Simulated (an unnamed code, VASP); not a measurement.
Si in VASP and in the unnamed code

Contents of INCAR:

```
SYSTEM = Si
ALGO = Normal ; EDIFF = 1E-7
ENCUT = 520 ; ISIF = 2
ISMEAR = 0 ; LASPH = .TRUE.
LCHARG = .TRUE. ; LELF = .TRUE.
LREAL = .FALSE. ; LVHAR = .TRUE.
LWAVE = .FALSE. ; NBANDS = 16
NELM = 100 ; PREC = Accurate
SIGMA = 0.05
```

Contents of KPOINTS:

```
k-points
0
G
  10 10 6
  0 0 0
```

Contents of POSCAR:

```
Si
1.0
    0.0000000000     -2.7007989451     -2.7007989451
    0.0000000000      2.7007989451     -2.7007989451
    5.5274551210      0.0000000000      0.0000000000
Si
4
Direct
    0.5000000000      0.5000000000      0.0000000000
    0.0000000000      0.0000000000      0.5000000000
    0.0000000000      0.5000000000      0.2500000000
    0.5000000000      0.0000000000      0.7500000000
```

Input for the unnamed code:

```yaml
crystal:
  lattice:
    - [0.0, -2.7007989451, -2.7007989451]
    - [0.0, 2.7007989451, -2.7007989451]
    - [5.527455121, 0.0, 0.0]
  atoms:
    - { symbol: Si, position: [0.5, 0.5, 0.0] }
    - { symbol: Si, position: [0.0, 0.0, 0.5] }
    - { symbol: Si, position: [0.0, 0.5, 0.25] }
    - { symbol: Si, position: [0.5, 0.0, 0.75] }
basis:
  ecutwfc: 420
kpoints:
  mp_grid: { grid: [10, 10, 6] }
hamiltonian:
  xc: lda
  pseudopotentials: { kind: paw, paw: { folder: soft_1 } }
scf:
  occupations: { method: gaussian, width: 0.05 }
output:
  forces: true
  stress: true
  eigenvalues: true
```

Change from the starting cell: mode 6 frozen in at +0.000 Å, normal strain along x +0.0233.

Alike in both runs: task single point; functional LDA; k mesh 10 × 10 × 6; occupations gaussian, width 0.05 eV; no spin polarisation.

|  | VASP | unnamed code |
| --- | --- | --- |
| version | VASP 6.6.1 | unnamed code |
| potentials or method | VASP PAW LDA potentials, release 64 (Si), cutoff 520 eV | scalar-relativistic, plane waves, PAW |
| valence electrons in the cell | 16 | 16 |

```csv
,VASP,unnamed code,unnamed code less VASP
gap on the k mesh at the Fermi level (eV),0.37,0.37,+0.002
least direct gap on the mesh (eV),0.68,0.69,+0.003
pressure (GPa),-2.1,-2.1,-0.05
"traceless stress, the component that is largest in VASP (GPa)",-1.55,-1.55,0.000
```

LDA's correlation is that of Perdew and Zunger in VASP and of Perdew and Wang (1992) in the unnamed code.

How long it took:

- unnamed code: 9.8 s of wall time on 1 thread of an Arm Neoverse N1, started by `dft run input.yaml --threads 1 --pin off --max-ram 2048MiB --backend cpu --events-out ev --progress --plain --runs-dir out`.

Each run was timed once on a shared host, so it is rough. A time includes anything else that the run computed. The unnamed code was a development build.
